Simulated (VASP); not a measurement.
A run of VASP 6.6.1 is set up as follows.

Contents of INCAR:

```
SYSTEM = K
PREC = Accurate ; ENCUT = 400
EDIFF = 1E-6 ; ISMEAR = 0
SIGMA = 0.1 ; LREAL = .False.
LASPH = .True. ; NELM = 120
ALGO = Normal ; ISIF = 2
LWAVE = .False. ; LCHARG = .False.
GGA = PS ; NBANDS = 120
GGA_COMPAT = .False.
```

The input KPOINTS:

```
regular mesh
0
Gamma
  2 2 2
  0 0 0
```

The input POSCAR:

```
K
1.0
   -5.2360000000      5.2360000000    -10.4720000000
    5.2360000000     10.4720000000     -5.2360000000
    5.2360000000     -5.2360000000    -10.4720000000
K
23
Direct
    0.7103896263      0.3037122485      0.8675769194
    0.4998532595     -0.0000000637      0.8329579832
    0.8647720429      0.0000003183      0.4061978132
    0.8333852814      0.3490382608      0.4977647059
    0.8055582506      0.6651575630      0.6263187548
    0.4865431627      0.0000000000      0.4926296791
    0.4707159091      0.3348424370      0.6263186593
    0.4147058824      0.6873743316      0.7563563789
    0.0979688375      0.0000002546      0.6245361917
    0.1020803731      0.3126253501      0.7563559015
    0.0141014770      0.6962884517      0.8675765852
    0.9483649892      0.3434872676      0.1307871944
    0.9136433028      0.6757682073      0.2502987013
    0.6399910237     -0.0000001910      0.1132299465
    0.5894118761      0.3242315381      0.2502987490
    0.5381505125      0.6691518971      0.3741649637
    0.2582212567      0.0000001910      0.2278322193
    0.2073025688      0.3308479756      0.3741648682
    0.1824237331      0.6509615483      0.4977648969
    0.6624345556      0.6483789789      0.0006178380
    0.3108137414      0.3516208938      0.0006181723
    0.2918525115      0.6565126050      0.1307866215
    0.0323157945      0.0000000000      0.0031796218
```

Potentials or basis: VASP PAW PBE potentials, release 64 (K_sv).

Launch:

```bash
$ cat potpaw_PBE.64/K_sv/POTCAR > POTCAR
$ mpirun -np 1 vasp_std > vasp.out
```

(1) Predict the band gap on the k mesh.

(2) What does it give for the pressure?

(3) Estimate the largest force.

Answers

(1) zero (an odd number of electrons rules out a gap without spin polarisation).

(2) -0.1 GPa.

(3) 0.036 eV/Å.

Caveat: the PAW data sets were made with another functional, which shifts forces and pressure a little.

Cost: the PBEsol single point behind this (23 atoms in its input) took 30 min (wall time) on one MPI rank of virtual AMD Turin. The host was shared with other jobs, which can slow a run.
